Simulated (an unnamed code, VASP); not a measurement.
## Two plane-wave programs on AlH2

```
Al H
1.0
     1.92185   -2.59654    0.00000
     1.92185    2.59654    0.00000
     0.00000    0.00000    2.68224
Al H
1 2
Cartesian
  1.9219 0.0000 1.3411
  1.9219 -1.8436 1.3411
  1.9219 1.8436 1.3411
```

Alike in both runs: functional PBE; k mesh 6 × 6 × 6; occupations gaussian, width 0.1 eV; no spin polarisation.

The unnamed code relaxed the structure, and its values are those at the end. VASP's run is a single point on that final structure, the one shown.

```csv
,VASP,unnamed code
version,VASP 6.6.1,unnamed code
potentials or method,"VASP PAW PBE potentials, release 64 (Al, H)","scalar-relativistic, plane waves, PAW"
plane-wave cutoff (eV),520,420
valence electrons in the cell,5,5
```

```csv
,VASP,unnamed code,unnamed code less VASP
gap on the k mesh at the Fermi level (eV),none,none,-
pressure (GPa),-0.3,-0.1,+0.15
```

A gap of «none» marks a metal or a gap that the smearing closes.

The k mesh is coarse, so the values compare programs but aren't converged.

Time and hardware:

|  | unnamed code | VASP |
| --- | --- | --- |
| wall time | 18 s | not given |
| run on | 1 thread | 1 core |
| processor | Intel Xeon at 2.5 GHz (Skylake/Cascade Lake) | AMD EPYC 7R43 (Zen 3) |
| launch command | `dft run input.yaml --threads 1 --pin off --max-ram 2560MiB --backend cpu --events-out ev --progress --plain --runs-dir out` | `mpirun -np 1 vasp_std > vasp.out` |

Each run was timed once on a shared host, so it is rough. The unnamed code's time covers its whole relaxation, of 9 steps. The unnamed code was a development build. These times show the scale of the cost.
